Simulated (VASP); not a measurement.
# SiN (Pmna) in VASP: a series of runs

The runs below take SiN through single point, relaxation of cell and atoms, with PBE.

Program: VASP 6.6.1. These are calculated values, not measurements. Logs are shortened: lines on timing, memory, paths and dates and some standing lists are left out, and cuts for length are marked.

## Step 1: The cell of the first run

Symmetry: Pmna, No. 53, orthorhombic system. Conventional cell: a = 5.569 Å, b = 4.169 Å, c = 2.714 Å, α = 90.00°, β = 90.00°, γ = 90.00°. Si (site symmetry 2) has 2 N at 1.67 Å and 2 Si at 1.67 Å within 2.2 Å. N (site symmetry m) has 2 Si at 1.67 Å and 2 N at 1.69 to 2.29 Å within 2.3 Å.

The cell was generated, and may not be a known phase.

## Step 2: Single point, PBE

The input, INCAR:

```
SYSTEM = SiN
  PREC = Accurate
  ENCUT = 520
  EDIFF = 1E-6
  ISMEAR = 0
  SIGMA = 0.1
  LREAL = .FALSE.
  LASPH = .TRUE.
  NELM = 60
  ALGO = Normal
  ISIF = 2
  LWAVE = .FALSE.
  LCHARG = .TRUE.
  GGA = PE
  LELF = .TRUE.
  LVHAR = .TRUE.
  NBANDS = 28
```

The input, KPOINTS:

```
Automatic mesh
0
G
  4 4 6
  0 0 0
```

The input, POSCAR:

```
SiN
1.0
    5.5685749900      0.0000000000      0.0000000000
    0.0000000000      4.1687491600      0.0000000000
    0.0000000000      0.0000000000      2.7137449400
Si N
4 4
Direct
    0.2500000000      0.3832403400      0.2500000000
    0.2500000000      0.6167596600      0.7500000000
    0.7500000000      0.6167596600      0.7500000000
    0.7500000000      0.3832403400      0.2500000000
    0.0000000000      0.1697209300      0.1690973500
    0.5000000000      0.8302790700      0.6690973500
    0.5000000000      0.1697209300      0.3309026500
    0.0000000000      0.8302790700      0.8309026500
```

Potentials or basis: VASP PAW PBE potentials, release 64 (Si, N).

Launch:

```sh
$ cat potpaw_PBE.64/Si/POTCAR potpaw_PBE.64/N/POTCAR > POTCAR
$ mpirun -np 1 vasp_std > vasp.out
```

OUTCAR:

```text
SYSTEM = SiN
   PREC = Accurate
   ENCUT = 520
   EDIFF = 1E-6
   ISMEAR = 0
   LREAL = .FALSE.
   LASPH = .TRUE.
   NELM = 60
   ISIF = 2
   GGA = PE

 ion  position               nearest neighbor table
   1  0.250  0.383  0.250-   5 1.67   7 1.67   2 1.67   2 1.67   4 2.78   4 2.78
   2  0.250  0.617  0.750-   6 1.67   8 1.67   1 1.67   1 1.67   3 2.78   3 2.78
   3  0.750  0.617  0.750-   6 1.67   8 1.67   4 1.67   4 1.67   2 2.78   2 2.78
   4  0.750  0.383  0.250-   5 1.67   7 1.67   3 1.67   3 1.67   1 2.78   1 2.78
   5  0.000  0.170  0.169-   1 1.67   4 1.67   8 1.69
   6  0.500  0.830  0.669-   2 1.67   3 1.67   7 1.69
   7  0.500  0.170  0.331-   1 1.67   4 1.67   6 1.69
   8  0.000  0.830  0.831-   2 1.67   3 1.67   5 1.69

  LATTYP: Found a simple orthorhombic cell.
 ALAT       =     2.7137449400
 B/A-ratio  =     1.5361610071
 C/A-ratio  =     2.0519890827

  Lattice vectors:

 A1 = (   0.0000000000,   0.0000000000,  -2.7137449400)
 A2 = (   0.0000000000,   4.1687491600,   0.0000000000)
 A3 = (   5.5685749900,   0.0000000000,   0.0000000000)

Analysis of symmetry for initial positions (statically):
=====================================================================
 Subroutine PRICEL returns:
 Original cell was already a primitive cell.

 Routine SETGRP: Setting up the symmetry group for a
 simple orthorhombic supercell.

 Subroutine GETGRP returns: Found  8 space group operations
 (whereof  4 operations were pure point group operations)
 out of a pool of  8 trial point group operations.

The static configuration has the point symmetry C_2h.
 The point group associated with its full space group is D_2h.

Analysis of symmetry for dynamics (positions and initial velocities):
=====================================================================
 Subroutine PRICEL returns:
 Original cell was already a primitive cell.

 Routine SETGRP: Setting up the symmetry group for a
 simple orthorhombic supercell.

 Subroutine GETGRP returns: Found  8 space group operations
 (whereof  4 operations were pure point group operations)
 out of a pool of  8 trial point group operations.

The dynamic configuration has the point symmetry C_2h.
 The point group associated with its full space group is D_2h.

 Subroutine INISYM returns: Found  8 space group operations
 (whereof  4 operations are pure point group operations),
 and found     1 'primitive' translations

----------------------------------------------------------------------------------------

[... 105 lines left out ...]
   LREAL  =      F    real-space projection
   EDIFFG = 0.1E-04   stopping-criterion for IOM
   NSW    =      0    number of steps for IOM
   IBRION =     -1    ionic relax: 0-MD 1-quasi-New 2-CG
   NFREE  =      0    steps in history (QN), initial steepest desc. (CG)
   ISIF   =      2    stress and relaxation
   ISYM   =      2    0-nonsym 1-usesym 2-fastsym
   POTIM  = 0.5000    time-step for ionic-motion
   TEBEG  =    0.0;   TEEND  =   0.0 temperature during run
   PSTRESS=    0.0 pullay stress
   NELECT =      36.0000    total number of electrons
   NUPDOWN=      -1.0000    fix difference up-down
   EMIN   =  10.00;   EMAX   =-10.00  energy-range for DOS
   EFERMI =   0.00;   METHOD = LEGACY
   ISMEAR =     0;   SIGMA  =   0.10  broadening in eV -4-tet -1-fermi 0-gaus
   EFERMI_NEDOS =   21; number of points for ismear=-14 and -15
   IALGO  =     38    algorithm
   IMIX   =      4    mixing-type and parameters
     AMIX     =   0.40;   BMIX     =  1.00
     AMIX_MAG =   1.60;   BMIX_MAG =  1.00
  volume/ion in A,a.u.               =       7.87        53.14
  Fermi-wavevector in a.u.,A,eV,Ry     =   1.358530  2.567250 25.110980  1.845605
  Thomas-Fermi vector in A             =   2.485356
   LORBIT       =      0    0 simple, 1 ext, 2 COOP (PROOUT), +10 PAW based schemes
   GGA     = PE    functional components
   LHFCALC =     F    Hartree Fock is set to
   AEXX    =    0.0000 exact exchange contribution
   IVDW    =     0    specifies the selected vdW correction
   LEPSILON=     F    determine dielectric tensor
   LRPA    =     F    only Hartree local field effects (RPA)
 non-spin polarized calculation
 Gauss-broadening in eV      SIGMA  =   0.10
  energy-cutoff  :      520.00
  volume of cell :       63.00
 maximum number of plane-waves:      1718
 NGX is ok and might be reduce to    42

 number of electron      35.9999998 magnetization

 Free energy of the ion-electron system (eV)
  ---------------------------------------------------
  ext. energy  EPLUGINS =         0.00000000
  ---------------------------------------------------
  free energy    TOTEN  =       -26.76230677 eV

  energy without entropy =      -26.75407405  energy(sigma->0) =      -26.75819041

 E-fermi :  12.8011     XC(G=0): -12.6216

 val. band max:       12.7650888994   @ k =   0.2500   0.5000   0.3333
 cond. band min:      12.8012858886   @ k =   0.5000   0.5000   0.3333
 fundamental gap:      0.0361969891
 Fermi energy:        12.8010598251

 k-point     1 :       0.0000    0.0000    0.0000
  band No.  band energies     occupation
      1      -8.7876      2.00000
      2      -6.6852      2.00000
      3      -3.6389      2.00000
      4      -2.2335      2.00000
      5      -2.1590      2.00000
      6      -0.4323      2.00000
[... 733 lines left out ...]
     27      19.6189      0.00000
     28      20.0457      0.00000

 [... further k-points ...]
[... 5 lines left out ...]
  --------------------------------------------------------------------------------------
  -------------------------------------------------------------------------------------
  Total       28.9931862     73.6686595    124.4339758      0.0000000      0.0000000      0.0000000
  in kB      737.3737356   1873.5896857   3164.6865197      0.0000000      0.0000000      0.0000000
  external PRESSURE =    1925.2166470 kB  Pullay stress =       0.0000000 kB

 VOLUME and BASIS-vectors are now :
 -----------------------------------------------------------------------------
  energy-cutoff  :      520.00
  volume of cell :       63.00
      direct lattice vectors                 reciprocal lattice vectors
     5.568574990  0.000000000  0.000000000     0.179579157  0.000000000  0.000000000
     0.000000000  4.168749160  0.000000000     0.000000000  0.239880108  0.000000000
     0.000000000  0.000000000  2.713744940     0.000000000  0.000000000  0.368494469

 POSITION                                       TOTAL-FORCE (eV/Angst)
 -----------------------------------------------------------------------------------
      1.39214      1.59763      0.67844         0.000000    -27.596484      0.000000
      1.39214      2.57112      2.03531        -0.000000     27.596484      0.000000
      4.17643      2.57112      2.03531         0.000000     27.596484     -0.000000
      4.17643      1.59763      0.67844         0.000000    -27.596484     -0.000000
      0.00000      0.70752      0.45889         0.000000     -3.770930     -1.647850
      2.78429      3.46123      1.81576         0.000000      3.770930     -1.647850
      2.78429      0.70752      0.89799         0.000000     -3.770930      1.647850
      0.00000      3.46123      2.25486         0.000000      3.770930      1.647850
 -----------------------------------------------------------------------------------
    total drift:                                0.000000      0.000000      0.000000

  FREE ENERGIE OF THE ION-ELECTRON SYSTEM (eV)
  ---------------------------------------------------
  free  energy   TOTEN  =       -26.7623067707 eV

  energy  without entropy=      -26.7540740549  energy(sigma->0) =      -26.75819041
```

Wall time 34 s (1 thread of AMD EPYC 7R13 (Zen 3), shared host); peak memory 0.16 GiB.

Results:

| Quantity | Value |
| --- | --- |
| Free energy | -26.7623 eV |
| Pressure | 192.5 GPa |
| Largest force | 27.596 eV/Å |
| Band gap on the k mesh | zero (bands 18 and 19 overlap by 0.97 eV) |

Forces on the atoms (eV/Å):
```
Si    0.000 -27.596   0.000
Si    0.000  27.596   0.000
Si    0.000  27.596   0.000
Si    0.000 -27.596   0.000
N     0.000  -3.771  -1.648
N     0.000   3.771  -1.648
N     0.000  -3.771   1.648
N     0.000   3.771   1.648
```

Stress tensor (GPa, compression positive):
```
 73.74   0.00   0.00
  0.00 187.36   0.00
  0.00   0.00 316.47
```

Levels at points of the mesh, in eV from the Fermi level:
```csv
k point,band 15,band 16,band 17,band 18,band 19,band 20,band 21,band 22
"(0.00, 0.00, 0.00)",-2.74,-1.84,0.11,0.44,0.65,1.55,2.19,2.36
"(0.50, 0.00, 0.00)",-2.21,-2.21,0.71,0.71,1.04,1.04,2.21,2.21
"(0.00, 0.50, 0.00)",-2.74,-2.46,-2.16,-1.43,0.46,0.75,1.59,2.64
"(0.50, 0.50, 0.00)",-2.61,-2.61,-0.90,-0.90,0.50,0.50,2.08,2.08
"(0.00, 0.00, 0.50)",-5.02,-5.02,-3.92,-3.92,1.49,1.49,3.34,3.34
"(0.50, 0.00, 0.50)",-5.71,-5.71,-1.90,-1.90,-0.26,-0.26,4.83,4.83
"(0.00, 0.50, 0.50)",-4.44,-4.44,-1.24,-1.24,0.96,0.96,3.41,3.41
"(0.50, 0.50, 0.50)",-4.55,-4.55,-1.26,-1.26,0.40,0.40,2.53,2.53
```

Caveat: the k points lie up to 0.39 Å⁻¹ apart, too coarse for converged energies and pressures of a metal; forces of over 1 eV/Å act on the atoms, so gaps and moduli don't describe the material at rest.

## Step 3: Single point, PBE

This run uses another cell than the first one, of 11.60 Å³/atom.

The input, INCAR:

```
PREC     = Accurate       # precision mode
ENCUT    = 520            # plane-wave cutoff, eV
EDIFF    = 1E-6           # SCF threshold, eV
ISMEAR   = 0              # smearing method
SIGMA    = 0.1            # smearing width, eV
LREAL    = F              # projectors in reciprocal space
LASPH    = T              # aspherical terms in the spheres
NELM     = 80             # most SCF steps
ALGO     = Normal         # electronic algorithm
ISIF     = 2              # what is computed and relaxed
LWAVE    = F              # write WAVECAR
LCHARG   = F              # write CHGCAR
GGA      = PE             # functional
NBANDS   = 28             # bands
```

The input, KPOINTS:

```
regular mesh
0
Gamma
  4 4 6
```

The input, POSCAR:

```
SiN
1.0
    5.8201891513      0.0000000000      0.0000000000
    0.0000000000      3.9823920572      0.0000000000
    0.0000000000      0.0000000000      4.0042330597
Si N
4 4
Direct
    0.2500000000      0.3386426329      0.2500000000
    0.2500000000      0.6613573671      0.7500000000
    0.7500000000      0.6613573671      0.7500000000
    0.7500000000      0.3386426329      0.2500000000
    0.0000000000      0.0953430981      0.1581512761
    0.5000000000      0.9046569019      0.6581512761
    0.5000000000      0.0953430981      0.3418487239
    0.0000000000      0.9046569019      0.8418487239
```

Potentials or basis: VASP PAW PBE potentials, release 64 (Si, N).

Launch:

```sh
$ cat potpaw_PBE.64/Si/POTCAR potpaw_PBE.64/N/POTCAR > POTCAR
$ mpirun -np 1 vasp_std > vasp.out
```

OUTCAR:

```text
PREC = Accurate
   ENCUT = 520
   EDIFF = 1E-6
   ISMEAR = 0
   LREAL = F
   LASPH = T
   NELM = 80
   ISIF = 2
   GGA = PE

 ion  position               nearest neighbor table
   1  0.250  0.339  0.250-   5 1.79   7 1.79   2 2.38   2 2.38   4 2.91   4 2.91
   2  0.250  0.661  0.750-   6 1.79   8 1.79   1 2.38   1 2.38   3 2.91   3 2.91
   3  0.750  0.661  0.750-   6 1.79   8 1.79   4 2.38   4 2.38   2 2.91   2 2.91
   4  0.750  0.339  0.250-   5 1.79   7 1.79   3 2.38   3 2.38   1 2.91   1 2.91
   5  0.000  0.095  0.158-   8 1.48   4 1.79   1 1.79
   6  0.500  0.905  0.658-   7 1.48   3 1.79   2 1.79
   7  0.500  0.095  0.342-   6 1.48   4 1.79   1 1.79
[... 962 lines left out ...]
  in kB       -0.8224275     -2.3474189     -0.5541908      0.0000000      0.0000000      0.0000000
  external PRESSURE =      -1.2413457 kB  Pullay stress =       0.0000000 kB

 VOLUME and BASIS-vectors are now :
 -----------------------------------------------------------------------------
  energy-cutoff  :      520.00
  volume of cell :       92.81
      direct lattice vectors                 reciprocal lattice vectors
     5.820189151  0.000000000  0.000000000     0.171815722  0.000000000  0.000000000
     0.000000000  3.982392057  0.000000000     0.000000000  0.251105362  0.000000000
     0.000000000  0.000000000  4.004233060     0.000000000  0.000000000  0.249735713

 POSITION                                       TOTAL-FORCE (eV/Angst)
 -----------------------------------------------------------------------------------
      1.45505      1.34861      1.00106        -0.000000      0.005148     -0.000000
      1.45505      2.63378      3.00317         0.000000     -0.005148     -0.000000
      4.36514      2.63378      3.00317        -0.000000     -0.005148     -0.000000
      4.36514      1.34861      1.00106        -0.000000      0.005148     -0.000000
      0.00000      0.37969      0.63327         0.000000      0.038236      0.011528
      2.91009      3.60270      2.63539         0.000000     -0.038236      0.011528
      2.91009      0.37969      1.36884         0.000000      0.038236     -0.011528
      0.00000      3.60270      3.37096         0.000000     -0.038236     -0.011528
 -----------------------------------------------------------------------------------
    total drift:                               -0.000000      0.000000      0.000000

  FREE ENERGIE OF THE ION-ELECTRON SYSTEM (eV)
  ---------------------------------------------------
  free  energy   TOTEN  =       -54.2961479863 eV

  energy  without entropy=      -54.2961479863  energy(sigma->0) =      -54.29614799
```

stdout:

```text
POSCAR found type information on POSCAR SiN
 POSCAR found :  2 types and       8 ions
 scaLAPACK will be used
 LDA part: xc-table for (Slater+PW92), standard interpolation
 POSCAR, INCAR and KPOINTS ok, starting setup
 FFT: planning ... GRIDC
 FFT: planning ... GRID_SOFT
 FFT: planning ... GRID
 WAVECAR not read
 entering main loop
```

Wall time 52 s (1 thread of AMD EPYC 7R13 (Zen 3), shared host); peak memory 0.2 GiB.

Results:

```
Free energy            : -54.2961 eV
Pressure               : -0.1 GPa
Largest force          : 0.040 eV/Å
Band gap on the k mesh : 0.84 eV (least direct gap 1.41 eV)
```

Forces on the atoms (eV/Å):
```
Si   0.000  0.005  0.000
Si   0.000 -0.005  0.000
Si   0.000 -0.005  0.000
Si   0.000  0.005  0.000
N    0.000  0.038  0.012
N    0.000 -0.038  0.012
N    0.000  0.038 -0.012
N    0.000 -0.038 -0.012
```

Stress tensor (GPa, compression positive):
```
-0.08  0.00  0.00
 0.00 -0.23  0.00
 0.00  0.00 -0.06
```

Levels at points of the mesh, in eV from the valence-band top:
```tsv
k point	band 15	band 16	band 17	band 18	band 19	band 20	band 21	band 22
(0.00, 0.00, 0.00)	-2.77	-2.24	-1.06	-0.60	0.84	2.68	2.75	2.78
(0.50, 0.00, 0.00)	-2.83	-2.83	-0.44	-0.44	1.60	1.60	3.01	3.01
(0.00, 0.50, 0.00)	-3.02	-2.79	-2.26	-0.52	1.35	2.63	2.82	3.52
(0.50, 0.50, 0.00)	-2.35	-2.35	-1.35	-1.35	1.80	1.80	3.11	3.11
(0.00, 0.00, 0.50)	-2.96	-2.96	-1.10	-1.10	2.33	2.33	4.04	4.04
(0.50, 0.00, 0.50)	-4.27	-4.27	0.00	0.00	2.98	2.98	4.45	4.45
(0.00, 0.50, 0.50)	-2.93	-2.93	-0.15	-0.15	1.75	1.75	3.73	3.73
(0.50, 0.50, 0.50)	-2.61	-2.61	-0.18	-0.18	2.93	2.93	3.72	3.72
```

A k mesh can miss the band edges.

## Step 4: Relaxation of cell and atoms, PBE

The input, INCAR:

```
SYSTEM = SiN
ALGO = Normal
EDIFF = 1E-7
EDIFFG = -0.04
ENCUT = 600
GGA = PE
IBRION = 2
ISIF = 3
ISMEAR = 0
LASPH = .True.
LCHARG = .False.
LREAL = .False.
LWAVE = .False.
NELM = 60
NSW = 90
PREC = Accurate
SIGMA = 0.1
```

The input, KPOINTS:

```
k-points
0
Gamma
  4 4 6
  0 0 0
```

The input, POSCAR:

```
SiN
1.0
    5.5685749900      0.0000000000      0.0000000000
    0.0000000000      4.1687491600      0.0000000000
    0.0000000000      0.0000000000      2.7137449400
Si N
4 4
Direct
    0.2500000000      0.3832403400      0.2500000000
    0.2500000000      0.6167596600      0.7500000000
    0.7500000000      0.6167596600      0.7500000000
    0.7500000000      0.3832403400      0.2500000000
    0.0000000000      0.1697209300      0.1690973500
    0.5000000000      0.8302790700      0.6690973500
    0.5000000000      0.1697209300      0.3309026500
    0.0000000000      0.8302790700      0.8309026500
```

Launch:

```sh
$ cat potpaw_PBE.64/Si/POTCAR potpaw_PBE.64/N/POTCAR > POTCAR
$ mpirun -np 1 vasp_std > vasp.out
```

Run time: 23 min. Hardware: 1 thread of AMD EPYC 7R13 (Zen 3), shared host; peak memory 0.19 GiB.

It converged, with:

```yaml
Free_energy: -53.6670 eV
Relaxed_volume: 14.09 Å³/atom
Relaxed_cell: a = 5.930 Å, b = 5.580 Å, c = 3.408 Å, α = 90.00°, β = 90.00°, γ = 90.00°
Space_group_after_relaxing_to_0.1_Å: Pmma (No. 51)
Energy_gained_by_relaxing: 3362.2 meV/atom
Ionic_steps: 46
Pressure_after_relaxing: 0.0 GPa
Largest_force_after_relaxing: 0.039 eV/Å
Band_gap_on_the_k_mesh: zero (bands 18 and 19 overlap by 0.84 eV)
```

Forces on the atoms (eV/Å):
```
Si   0.000 -0.003  0.000
Si   0.000  0.003  0.000
Si   0.000  0.003  0.000
Si   0.000 -0.003  0.000
N    0.000  0.011  0.037
N    0.000 -0.011  0.037
N    0.000  0.011 -0.037
N    0.000 -0.011 -0.037
```

Stress tensor (GPa, compression positive):
```
 0.02  0.00  0.00
 0.00  0.12  0.00
 0.00  0.00 -0.08
```

The path:
| step | energy change (eV) | largest force (eV/Å) | pressure (GPa) | volume (Å³) |
| --- | --- | --- | --- | --- |
| 1 | 0.0000 | 27.5944 | 192.41 | 63.00 |
| 3 | -17.3088 | 2.1086 | -7.82 | 171.44 |
| 5 | -17.6318 | 3.1371 | 2.08 | 154.60 |
| 7 | -18.1845 | 0.4583 | -16.78 | 164.61 |
| 9 | -19.9240 | 1.9348 | 1.33 | 139.36 |
| 11 | -21.2257 | 3.2052 | 9.82 | 133.26 |
| 13 | -21.3921 | 3.9240 | 17.90 | 128.81 |
| 15 | -22.3695 | 4.0146 | 21.97 | 126.39 |
| 17 | -22.8403 | 4.1091 | 27.15 | 123.02 |
| 19 | -23.6791 | 1.9025 | -1.64 | 127.63 |
| 21 | -24.4861 | 0.5708 | 6.93 | 126.40 |
| 23 | -25.4528 | 1.7607 | -3.67 | 130.35 |
| 25 | -25.5828 | 1.4603 | -1.61 | 129.27 |
| 27 | -26.0793 | 0.9902 | 1.16 | 125.57 |
| 29 | -26.2012 | 1.4906 | 3.43 | 122.27 |
| 31 | -26.3802 | 0.9012 | -3.14 | 122.30 |
| 33 | -26.6236 | 0.6841 | -1.61 | 118.92 |
| 35 | -26.8183 | 0.2612 | 1.20 | 112.33 |
| 37 | -26.8514 | 0.1490 | -0.19 | 113.68 |
| 39 | -26.8765 | 0.1529 | -2.11 | 113.98 |
| 41 | -26.8933 | 0.0765 | -0.94 | 113.29 |
| 43 | -26.8975 | 0.0410 | 0.02 | 112.74 |
| 45 | -26.8975 | 0.0402 | -0.01 | 112.76 |
| 46 | -26.8977 | 0.0387 | 0.02 | 112.76 |

Final structure:
```
Si N
1.0
     5.93049    0.00000    0.00000
     0.00000    5.57978    0.00000
     0.00000    0.00000    3.40752
Si N
4 4
Direct
  0.25000 0.16408 0.25000
  0.25000 0.83592 0.75000
  0.75000 0.83592 0.75000
  0.75000 0.16408 0.25000
  0.00000 0.29550 0.24478
  0.50000 0.70450 0.74478
  0.50000 0.29550 0.25522
  0.00000 0.70450 0.75522
```

Levels at points of the mesh, in eV from the Fermi level:
```
           k point  band 16  band 17  band 18  band 19  band 20  band 21
(0.00, 0.00, 0.00)    -0.99    -0.41    -0.24     2.22     2.29     3.92
(0.50, 0.00, 0.00)    -0.89    -0.85    -0.85     3.47     3.47     3.65
(0.00, 0.50, 0.00)    -0.71    -0.55     0.21     2.05     2.36     4.30
(0.50, 0.50, 0.00)    -1.36    -0.10    -0.10     3.67     3.67     3.69
(0.00, 0.00, 0.50)    -2.09    -1.91    -1.91     1.07     1.07     3.85
(0.50, 0.00, 0.50)    -2.83     0.47     0.47     0.49     0.49     5.70
(0.00, 0.50, 0.50)    -2.00    -0.71    -0.71    -0.16    -0.16     4.69
(0.50, 0.50, 0.50)    -1.44    -0.41    -0.41    -0.37    -0.37     5.47
```

Caveat: the k points lie up to 0.31 Å⁻¹ apart in the final cell, too coarse for converged energies and pressures of a metal; the volume moved by over 15 % at a fixed basis, so the end points are rough.

(Continued in part 2 of 2.)

The gap in the log of VASP goes by the Fermi energy; the results here count the filled bands.